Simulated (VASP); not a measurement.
A run of VASP 6.6.1 is set up as follows.

The input INCAR:

```
PREC = Accurate
ENCUT = 600
EDIFF = 1E-6
ISMEAR = -1
SIGMA = 0.1
LREAL = False
LASPH = True
NELM = 120
ALGO = Normal
ISIF = 2
LWAVE = False
LCHARG = False
GGA = B5
ALDAX = 1.0
AGGAX = 1.0
AGGAC = 1.0
ALDAC = 0.0
NBANDS = 11
GGA_COMPAT = False
```

The input KPOINTS:

```
Automatic mesh
0
Gamma
  15 15 15
```

POSCAR

```
Ni
1.0
    2.4580605451      0.0000000000      0.0000000000
    0.0000000000      2.4580605451      0.0000000000
    0.0000000000      0.0000000000      2.4580605451
Ni
1
Direct
    0.0000000000      0.0000000000      0.0000000000
```

Potentials or basis: VASP PAW PBE potentials, release 64 (Ni).

Launch:

```sh
$ cat potpaw_PBE.64/Ni/POTCAR > POTCAR
$ mpirun -np 1 vasp_std > vasp.out
```

Question: What does it give for the band gap on the k mesh?

Answer: Zero (bands 5 and 6 overlap by 0.95 eV).

Question: What does it give for the pressure?

Answer: -10.5 GPa.

Caveat: the cell stands under tension; the PAW data sets were made with another functional, which shifts forces and pressure a little; the run has no spin polarisation. Spin polarisation is off, so any magnetic state and its effect on volume and gap are missing.

Run time: the BLYP single point behind this took 12 s (wall time) on one MPI rank of Intel Xeon Platinum 8375C (Ice Lake). The host was shared with other jobs, which can slow a run.
